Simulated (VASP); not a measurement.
Set up this calculation in VASP 6.6.1, as the native input.

| Item | Value |
| --- | --- |
| Task | single point |
| Functional | PBE |
| Dispersion | D3(BJ) |
| Potentials or basis | VASP PAW PBE potentials, release 64 (Al) |
| Cutoff | 520 eV |
| k mesh | 18 × 18 × 4 |
| Occupations | gaussian, width 0.15 eV |
| Spin | no spin polarisation |
| Dipole correction | no |
| Further INCAR settings | ALGO = Fast; EDIFF = 1e-07; NBANDS = 14 |

The structure of Al lies in POSCAR:

```
Al
1.0
    2.7769904488      0.0000000000      0.0000000000
   -1.3884952244      2.4049442747      0.0000000000
    0.0000000000      0.0000000000      9.2410470711
Al
4
Direct
   -0.0431349629      0.0000000000      0.0000000000
    0.3333333333      0.6666666667      0.2500000000
    0.0431349629      0.0000000000      0.5000000000
    0.6666666667      0.3333333333      0.7500000000
```

This cell differs from its parent crystal: atoms displaced along a vibrational mode, the cell strained.

The input as run:

INCAR

```
SYSTEM = Al
PREC     = Accurate       ! precision mode
ENCUT    = 520            ! plane-wave cutoff, eV
EDIFF    = 1E-7           ! SCF threshold, eV
ISMEAR   = 0              ! smearing method
SIGMA    = 0.15           ! smearing width, eV
LREAL    = .False.        ! projectors in reciprocal space
LASPH    = .True.         ! aspherical terms in the spheres
NELM     = 80             ! most SCF steps
ALGO     = Fast           ! electronic algorithm
ISIF     = 2              ! what is computed and relaxed
LWAVE    = .False.        ! write WAVECAR
LCHARG   = .False.        ! write CHGCAR
GGA      = PE             ! functional
IVDW     = 12             ! dispersion correction
NBANDS   = 14             ! bands
```

KPOINTS

```
regular mesh
0
Gamma
  18 18 4
  0 0 0
```

Potentials or basis: VASP PAW PBE potentials, release 64 (Al).

Launch:

```sh
$ cat potpaw_PBE.64/Al/POTCAR > POTCAR
$ mpirun -np 1 vasp_std > vasp.out
```

Results of the run:

* Pressure: 2.6 GPa
* Largest force: 0.104 eV/Å
* Band gap on the k mesh: zero (bands 6 and 7 overlap by 5.36 eV)
* Dispersion energy per atom: -0.361 eV

Caveat: the cell differs from its parent crystal (atoms displaced along a vibrational mode, the cell strained).

Run time: 4.2 min on 1 thread of Intel(R) Xeon(R) Platinum 8259CL CPU @ 2.50GHz (Skylake/Cascade Lake), on a shared host, peak memory 0.32 GiB.
